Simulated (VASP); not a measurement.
# ZnO (P6_3mc) in VASP: notebook

Runs on ZnO. Level: r2SCAN. Tasks: relaxation of cell and atoms, single point.

Program: VASP 6.6.1. These are calculated values, not measurements. Logs are shortened: lines on timing, memory, paths and dates and some standing lists are left out, and cuts for length are marked.

**1. The cell of the first run**

Symmetry: P6_3mc, No. 186, hexagonal system. The conventional cell has a = 3.237 Å, b = 3.237 Å, c = 5.222 Å, α = 90.00°, β = 90.00°, γ = 120.00°. Zn (site symmetry 3m) has 4 O at 1.97 to 1.98 Å within 2.6 Å. Within 2.6 Å of O (site symmetry 3m) lie 4 Zn at 1.97 to 1.98 Å.

**2. Relaxation of cell and atoms, r2SCAN**

POSCAR reads:

```
ZnO
1.0
    3.2373510200      0.0000000000      0.0000000000
   -1.6186755100      2.8036282300      0.0000000000
    0.0000000000      0.0000000000      5.2220613000
Zn O
2 2
Direct
    0.6666666700      0.3333333300      0.5005917000
    0.3333333300      0.6666666700      0.0005917000
    0.6666666700      0.3333333300      0.8797183000
    0.3333333300      0.6666666700      0.3797183000
```

INCAR.step1 reads:

```
PREC = Accurate
ENCUT = 600
ISMEAR = 0
SIGMA = 0.02
LREAL = F
LASPH = T
NELM = 60
GGA = PE
ALGO = Normal
EDIFF = 1E-4
LWAVE = T
LCHARG = F
```

INCAR.step2 reads:

```
PREC = Accurate
ENCUT = 600
EDIFF = 1E-6
ISMEAR = 0
SIGMA = 0.02
LREAL = F
LASPH = T
NELM = 60
ALGO = Normal
ISIF = 3
LWAVE = F
LCHARG = F
METAGGA = R2SCAN
LMIXTAU = T
IBRION = 2
NSW = 100
EDIFFG = -0.005
ISTART = 1
```

KPOINTS reads:

```
regular mesh
0
Gamma
  12 12 6
```

Potentials or basis: VASP PAW PBE potentials, release 64 (Zn, O).

Launch:

```bash
> cat potpaw_PBE.64/Zn/POTCAR potpaw_PBE.64/O/POTCAR > POTCAR
> cp INCAR.step1 INCAR
> mpirun -np 1 vasp_std > vasp.out
> cp INCAR.step2 INCAR
> mpirun -np 1 vasp_std > vasp.out
```

OUTCAR:

```text
PREC = Accurate
   ENCUT = 600
   EDIFF = 1E-6
   ISMEAR = 0
   LREAL = F
   LASPH = T
   NELM = 60
   ISIF = 3
   METAGGA = R2SCAN
   IBRION = 2
   NSW = 100
   EDIFFG = -0.005
   ISTART = 1

 ion  position               nearest neighbor table
   1  0.667  0.333  0.501-   4 1.97   4 1.97   4 1.97   3 1.98
   2  0.333  0.667  0.001-   3 1.97   3 1.97   3 1.97   4 1.98
   3  0.667  0.333  0.880-   2 1.97   2 1.97   2 1.97   1 1.98
   4  0.333  0.667  0.380-   1 1.97   1 1.97   1 1.97   2 1.98

  LATTYP: Found a hexagonal cell.
 ALAT       =     3.2373510200
 C/A-ratio  =     1.6130661358

  Lattice vectors:

 A1 = (   3.2373510200,   0.0000000000,   0.0000000000)
 A2 = (  -1.6186755100,   2.8036282300,   0.0000000000)
 A3 = (   0.0000000000,   0.0000000000,   5.2220613000)

Analysis of symmetry for initial positions (statically):
=====================================================================
 Subroutine PRICEL returns:
 Original cell was already a primitive cell.

 Routine SETGRP: Setting up the symmetry group for a
 hexagonal supercell.

 Subroutine GETGRP returns: Found 12 space group operations
 (whereof  6 operations were pure point group operations)
 out of a pool of 24 trial point group operations.

The static configuration has the point symmetry C_3v.
 The point group associated with its full space group is C_6v.

Analysis of symmetry for dynamics (positions and initial velocities):
=====================================================================
 Subroutine PRICEL returns:
 Original cell was already a primitive cell.

 Routine SETGRP: Setting up the symmetry group for a
 hexagonal supercell.

 Subroutine GETGRP returns: Found 12 space group operations
 (whereof  6 operations were pure point group operations)
 out of a pool of 24 trial point group operations.

The dynamic configuration has the point symmetry C_3v.
 The point group associated with its full space group is C_6v.

 Subroutine INISYM returns: Found 12 space group operations
 (whereof  6 operations are pure point group operations),
 and found     1 'primitive' translations

----------------------------------------------------------------------------------------

                                     Primitive cell

  volume of cell :      47.3971

  direct lattice vectors                    reciprocal lattice vectors
     3.237351020  0.000000000  0.000000000     0.308894523  0.178340336  0.000000000
    -1.618675510  2.803628230  0.000000000     0.000000000  0.356680672  0.000000000
     0.000000000  0.000000000  5.222061300     0.000000000  0.000000000  0.191495263

  length of vectors
     3.237351020  3.237351025  5.222061300     0.356680672  0.356680672  0.191495263

  position of ions in fractional coordinates (direct lattice)
     0.666666670  0.333333330  0.500591700
     0.333333330  0.666666670  0.000591700
     0.666666670  0.333333330  0.879718300
     0.333333330  0.666666670  0.379718300

  ion indices of the primitive-cell ions
   primitive index   ion index
                 1           1
                 2           2
                 3           3
                 4           4

----------------------------------------------------------------------------------------

 KPOINTS: regular mesh

Automatic generation of k-mesh.
 Grid dimensions read from file:
 generate k-points for:   12   12    6

 Generating k-lattice:

  Cartesian coordinates                     Fractional coordinates (reciprocal lattice)
     0.025741210  0.014861695  0.000000000     0.083333333 -0.000000000  0.000000000
     0.000000000  0.029723389  0.000000000     0.000000000  0.083333333  0.000000000
     0.000000000  0.000000000  0.031915877     0.000000000  0.000000000  0.166666667

  Length of vectors
     0.029723389  0.029723389  0.031915877

  Shift w.r.t. Gamma in fractional coordinates (k-lattice)
     0.000000000  0.000000000  0.000000000

 Subroutine IBZKPT returns following result:
 ===========================================

 Found     76 irreducible k-points:

 Following reciprocal coordinates:
            Coordinates               Weight
  0.000000  0.000000  0.000000      1.000000
  0.083333 -0.000000  0.000000      6.000000
  0.166667  0.000000  0.000000      6.000000
  0.250000  0.000000  0.000000      6.000000
  0.333333  0.000000  0.000000      6.000000
  0.416667  0.000000  0.000000      6.000000
[... 16 lines left out ...]
  0.250000  0.000000  0.166667     12.000000
  0.333333  0.000000  0.166667     12.000000
 [... further k-points ...]
   k-points           NKPTS =     76   k-points in BZ     NKDIM =     76   number of bands    NBANDS=     22
   number of dos      NEDOS =    301   number of ions     NIONS =      4
   total plane-waves  NPLWV =  32928
   dimension x,y,z NGX =    28 NGY =   28 NGZ =   42
   dimension x,y,z NGXF=    56 NGYF=   56 NGZF=   84
   ions per type =               2   2
   NGX,Y,Z   is equivalent  to a cutoff of  14.38, 14.38, 13.37 a.u.
   NGXF,Y,Z  is equivalent  to a cutoff of  28.76, 28.76, 26.74 a.u.
 SYSTEM =  unknown system
   PREC   = accura    normal or accurate (medium, high low for compatibility)
   ISTART =      1    job   : 0-new  1-cont  2-samecut
   ICHARG =      0    charge: 1-file 2-atom 10-const
   ISPIN  =      1    spin polarized calculation?
   LNONCOLLINEAR =      F non collinear calculations
   LSORBIT =      F    spin-orbit coupling
   LASPH  =      T    aspherical Exc in radial PAW
   ENCUT  =  600.0 eV  44.10 Ry    6.64 a.u.   6.47  6.47 10.43*2*pi/ulx,y,z
   NELM   =     60;   NELMIN=  2; NELMDL=  0     # of ELM steps
   EDIFF  = 0.1E-05   stopping-criterion for ELM
   LREAL  =      F    real-space projection
   EDIFFG = -.5E-02   stopping-criterion for IOM
   NSW    =    100    number of steps for IOM
   IBRION =      2    ionic relax: 0-MD 1-quasi-New 2-CG
   NFREE  =      1    steps in history (QN), initial steepest desc. (CG)
   ISIF   =      3    stress and relaxation
   ISYM   =      2    0-nonsym 1-usesym 2-fastsym
   POTIM  = 0.5000    time-step for ionic-motion
   TEBEG  =    0.0;   TEEND  =   0.0 temperature during run
   PSTRESS=    0.0 pullay stress
   NELECT =      36.0000    total number of electrons
   NUPDOWN=      -1.0000    fix difference up-down
   EMIN   =  10.00;   EMAX   =-10.00  energy-range for DOS
   EFERMI =   0.00;   METHOD = LEGACY
   ISMEAR =     0;   SIGMA  =   0.02  broadening in eV -4-tet -1-fermi 0-gaus
   EFERMI_NEDOS =   21; number of points for ismear=-14 and -15
   IALGO  =     38    algorithm
   IMIX   =      4    mixing-type and parameters
     AMIX     =   0.40;   BMIX     =  1.00
     AMIX_MAG =   1.60;   BMIX_MAG =  1.00
  volume/ion in A,a.u.               =      11.85        79.96
  Fermi-wavevector in a.u.,A,eV,Ry     =   1.493682  2.822650 30.355784  2.231087
  Thomas-Fermi vector in A             =   2.606052
   LORBIT       =      0    0 simple, 1 ext, 2 COOP (PROOUT), +10 PAW based schemes
   METAGGA = R2SCAN    functional components
   LHFCALC =     F    Hartree Fock is set to
   AEXX    =    0.0000 exact exchange contribution
   IVDW    =     0    specifies the selected vdW correction
   LEPSILON=     F    determine dielectric tensor
   LRPA    =     F    only Hartree local field effects (RPA)
 conjugate gradient relaxation of ions
 non-spin polarized calculation
 Gauss-broadening in eV      SIGMA  =   0.02
  energy-cutoff  :      600.00
  volume of cell :       47.40
 maximum number of plane-waves:      1605
 NGX is ok and might be reduce to    28
   NGX = 13   NGY = 13   NGZ = 21

--------------------------------------- Ionic step        1  -------------------------------------------

 number of electron      36.0000008 magnetization

 Free energy of the ion-electron system (eV)
  ---------------------------------------------------
  ext. energy  EPLUGINS =         0.00000000
  ---------------------------------------------------
  free energy    TOTEN  =       -36.32412162 eV

  energy without entropy =      -36.32412162  energy(sigma->0) =      -36.32412162

------------------------ aborting loop because EDIFF is reached ----------------------------------------

  FORCE on cell =-STRESS in cart. coord.  units (eV):
  Direction    XX          YY          ZZ          XY          YZ          ZX
  --------------------------------------------------------------------------------------
  -------------------------------------------------------------------------------------
  Total        0.0755521      0.0755521      0.0476660      0.0000000      0.0000000      0.0000000
  in kB        2.5539074      2.5539074      1.6112653      0.0000000      0.0000000      0.0000000
  external PRESSURE =       2.2396934 kB  Pullay stress =       0.0000000 kB
[... 61 lines left out ...]
  energy  without entropy=      -36.3240541140  energy(sigma->0) =      -36.32405411

--------------------------------------- Ionic step        3  -------------------------------------------

 number of electron      36.0000008 magnetization

 Free energy of the ion-electron system (eV)
  ---------------------------------------------------
  ext. energy  EPLUGINS =         0.00000000
  ---------------------------------------------------
  free energy    TOTEN  =       -36.32411174 eV

  energy without entropy =      -36.32411174  energy(sigma->0) =      -36.32411174

 E-fermi :   0.9787     XC(G=0): -11.6777

 val. band max:        0.8720840549   @ k =   0.0000   0.0000   0.0000
 cond. band min:       2.0988616908   @ k =   0.0000   0.0000   0.0000
 fundamental gap:      1.2267776359
 Fermi energy:         0.9787080951

 k-point     1 :       0.0000    0.0000    0.0000
  band No.  band energies     occupation
      1     -18.2331      2.00000
      2     -17.5456      2.00000
      3      -4.9590      2.00000
      4      -4.9589      2.00000
      5      -4.9134      2.00000
      6      -4.8485      2.00000
[... 574 lines left out ...]
      6      -4.5543      2.00000
[... 14 lines left out ...]
     21       9.8368      0.00000
     22      10.4170      0.00000

 [... further k-points ...]

------------------------ aborting loop because EDIFF is reached ----------------------------------------

  FORCE on cell =-STRESS in cart. coord.  units (eV):
  Direction    XX          YY          ZZ          XY          YZ          ZX
  --------------------------------------------------------------------------------------
  -------------------------------------------------------------------------------------
  Total       -0.0005325     -0.0005325     -0.0007006      0.0000000      0.0000000      0.0000000
  in kB       -0.0179726     -0.0179726     -0.0236484      0.0000000      0.0000000      0.0000000
  external PRESSURE =      -0.0198645 kB  Pullay stress =       0.0000000 kB
[... 19 lines left out ...]
  FREE ENERGIE OF THE ION-ELECTRON SYSTEM (eV)
  ---------------------------------------------------
  free  energy   TOTEN  =       -36.3241117420 eV

  energy  without entropy=      -36.3241117420  energy(sigma->0) =      -36.32411174

 reached required accuracy - stopping structural energy minimisation
```

It took 7.1 min on 1 thread of Intel Xeon 6975P-C (Granite Rapids), shared host; peak memory 0.24 GiB.

What came out:

```
Free energy                           : -36.3241 eV
Relaxed volume                        : 11.87 Å³/atom
Relaxed cell                          : a = 3.239 Å, b = 3.239 Å, c = 5.224 Å, α = 90.00°, β = 90.00°, γ = 120.00°
Space group after relaxing (to 0.1 Å) : P6_3mc (No. 186)
Ionic steps                           : 3
Pressure after relaxing               : 0.0 GPa
Band gap on the k mesh                : 1.23 eV
```

Forces in eV/Å, atoms in the order of the input:
```
Zn   0.000  0.000  0.003
Zn   0.000  0.000  0.003
O    0.000  0.000 -0.003
O    0.000  0.000 -0.003
```

Final structure:
```xyz
4
Lattice="3.2392 0.0000 0.0000 -1.6196 2.8052 0.0000 0.0000 0.0000 5.2239" Properties=species:S:1:pos:R:3 pbc="T T T"
Zn    1.6196    0.9351    2.6153
Zn    0.0000    1.8701    0.0033
O     1.6196    0.9351    4.5954
O     0.0000    1.8701    1.9834
```

Caveat: the PAW data sets were made with another functional, which shifts forces and pressure a little.

**3. Single point, r2SCAN**

POSCAR reads:

```
ZnO
1.0
    4.8523037624      2.8014788834      5.2123118262
   -4.8523037624      2.8014788834      5.2123118262
    0.0000000000     -5.6029577669      5.2123118262
Zn O
18 18
Direct
    0.3890320413      0.3890320413      0.7223653746
    0.3890320413      0.7223653746      0.3890320413
    0.7223653746      0.0556987079      0.7223653746
    0.3890320413      0.0556987079      0.0556987079
    0.7223653746      0.3890320413      0.3890320413
    0.0556987079      0.7223653746      0.7223653746
    0.7223653746      0.7223653746      0.0556987079
    0.0556987079      0.0556987079      0.3890320413
    0.0556987079      0.3890320413      0.0556987079
    0.1112542635      0.4445875968      0.4445875968
    0.1112542635      0.7779209302      0.1112542635
    0.4445875968      0.1112542635      0.4445875968
    0.1112542635      0.1112542635      0.7779209302
    0.4445875968      0.4445875968      0.1112542635
    0.7779209302      0.7779209302      0.4445875968
    0.4445875968      0.7779209302      0.7779209302
    0.7779209302      0.1112542635      0.1112542635
    0.7779209302      0.4445875968      0.7779209302
    0.5155157365      0.5155157365      0.8488490698
    0.5155157365      0.8488490698      0.5155157365
    0.8488490698      0.1821824032      0.8488490698
    0.5155157365      0.1821824032      0.1821824032
    0.8488490698      0.5155157365      0.5155157365
    0.1821824032      0.8488490698      0.8488490698
    0.8488490698      0.8488490698      0.1821824032
    0.1821824032      0.1821824032      0.5155157365
    0.1821824032      0.5155157365      0.1821824032
    0.2377379587      0.5710712921      0.5710712921
    0.2377379587      0.9044046254      0.2377379587
    0.5710712921      0.2377379587      0.5710712921
    0.2377379587      0.2377379587      0.9044046254
    0.5710712921      0.5710712921      0.2377379587
    0.9044046254      0.9044046254      0.5710712921
    0.5710712921      0.9044046254      0.9044046254
    0.9044046254      0.2377379587      0.2377379587
    0.9044046254      0.5710712921      0.9044046254
```

INCAR.step1 reads:

```
PREC = Accurate
ENCUT = 520
ISMEAR = 0
SIGMA = 0.01
LREAL = Auto
LASPH = True
NELM = 80
NBANDS = 186
GGA = PE
ALGO = Normal
EDIFF = 1E-4
LWAVE = True
LCHARG = False
```

INCAR.step2 reads:

```
PREC = Accurate
ENCUT = 520
EDIFF = 1E-6
ISMEAR = 0
SIGMA = 0.01
LREAL = Auto
LASPH = True
NELM = 80
ALGO = Normal
ISIF = 2
LWAVE = False
LCHARG = False
METAGGA = R2SCAN
LMIXTAU = True
NBANDS = 186
ISTART = 1
```

KPOINTS reads:

```
Automatic mesh
0
Gamma
  2 2 2
  0.5 0.5 0.5
```

Potentials or basis: VASP PAW PBE potentials, release 64 (Zn, O).

Launch:

```bash
> cat potpaw_PBE.64/Zn/POTCAR potpaw_PBE.64/O/POTCAR > POTCAR
> cp INCAR.step1 INCAR
> mpirun -np 1 vasp_std > vasp.out
> cp INCAR.step2 INCAR
> mpirun -np 1 vasp_std > vasp.out
```

It took 14 min on 1 thread of Oxide Virtual Turin-like, shared host; peak memory 0.56 GiB.

Results (log left out):

- Free energy: -326.8811 eV
- Pressure: 1.0 GPa
- Largest force: 0.015 eV/Å
- Band gap on the k mesh: 2.44 eV

Forces in eV/Å, atoms in the order of the input:
```
Zn   0.000  0.000 -0.015
Zn   0.000  0.000 -0.015
Zn   0.000  0.000 -0.015
Zn   0.000  0.000 -0.015
Zn   0.000  0.000 -0.015
Zn   0.000  0.000 -0.015
Zn   0.000  0.000 -0.015
Zn   0.000  0.000 -0.015
Zn   0.000  0.000 -0.015
Zn   0.000  0.000 -0.009
Zn   0.000  0.000 -0.009
Zn   0.000  0.000 -0.009
Zn   0.000  0.000 -0.009
Zn   0.000  0.000 -0.009
Zn   0.000  0.000 -0.009
Zn   0.000  0.000 -0.009
Zn   0.000  0.000 -0.009
Zn   0.000  0.000 -0.009
O    0.000  0.000  0.013
O    0.000  0.000  0.013
O    0.000  0.000  0.013
O    0.000  0.000  0.013
O    0.000  0.000  0.013
O    0.000  0.000  0.013
O    0.000  0.000  0.013
O    0.000  0.000  0.013
O    0.000  0.000  0.013
O    0.000  0.000  0.011
O    0.000  0.000  0.011
O    0.000  0.000  0.011
O    0.000  0.000  0.011
O    0.000  0.000  0.011
O    0.000  0.000  0.011
O    0.000  0.000  0.011
O    0.000  0.000  0.011
O    0.000  0.000  0.011
```

Levels at points of the mesh, in eV from the valence-band top:
```tsv
k point	band 158	band 159	band 160	band 161	band 162	band 163	band 164	band 165	band 166	band 167
(0.25, 0.25, 0.25)	-0.53	-0.53	-0.53	0.00	0.00	2.44	4.92	4.92	4.92	5.41
```

Caveat: the PAW data sets were made with another functional, which shifts forces and pressure a little; a shifted mesh leaves out Γ, where band edges can lie.
